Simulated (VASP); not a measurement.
Input of a VASP 6.6.1 run:

Contents of INCAR:

```
ALGO = Normal ; DIPOL = 0.5 0.5 0.390
EDIFF = 1E-6 ; ENCUT = 400
GGA = PE ; GGA_COMPAT = F
IDIPOL = 3 ; ISIF = 2
ISMEAR = 0 ; IVDW = 12
LASPH = T ; LCHARG = T
LDIPOL = T ; LELF = T
LREAL = F ; LVACPOTAV = T
LVHAR = T ; LWAVE = F
NBANDS = 26 ; NELM = 120
NELMDL = -8 ; PREC = Accurate
SIGMA = 0.05
```

The input KPOINTS:

```
k-points
0
Gamma
  6 6 1
```

The input POSCAR:

```
GaSb
1.0
    4.3491655765      0.0000000000      0.0000000000
   -2.1745827882      3.7664878745      0.0000000000
    0.0000000000      0.0000000000     18.9102903910
Ga Sb
2 2
Direct
    0.3333333333      0.6666666667      0.2752546411
    0.1111111111      1.4444444444      0.5425770932
    0.6666666667      0.3333333333      0.2379656741
    0.4444444444      1.1111111111      0.5052881261
```

Potentials or basis: VASP PAW PBE potentials, release 64 (Ga_d, Sb).

Run with:

```bash
$ cat potpaw_PBE.64/Ga_d/POTCAR potpaw_PBE.64/Sb/POTCAR > POTCAR
$ mpirun -np 1 vasp_std > vasp.out
```

Task: Predict the dispersion energy per atom.

Result: -0.176 eV.

Task: What does it give for the largest force?

Result: 0.118 eV/Å.

Task: Predict the band gap on the k mesh.

Result: 0.41 eV (least direct gap 0.42 eV).

Forces on the atoms (eV/Å):
```
Ga  -0.006  0.000  0.093
Ga   0.001  0.014  0.011
Sb   0.010  0.022  0.009
Sb  -0.005 -0.035 -0.112
```

Caveat: the cell differs from its parent crystal (layers slid over each other); semilocal functionals underestimate gaps, and a narrow one can read as zero; spin-orbit coupling is left out, which moves the levels of the heavy elements.

Time and hardware: the PBE+D3(BJ) single point behind this (4 atoms in its input) took 2.7 min on one MPI rank of Intel Xeon Platinum 8488C (Sapphire Rapids). The host was shared with other jobs.
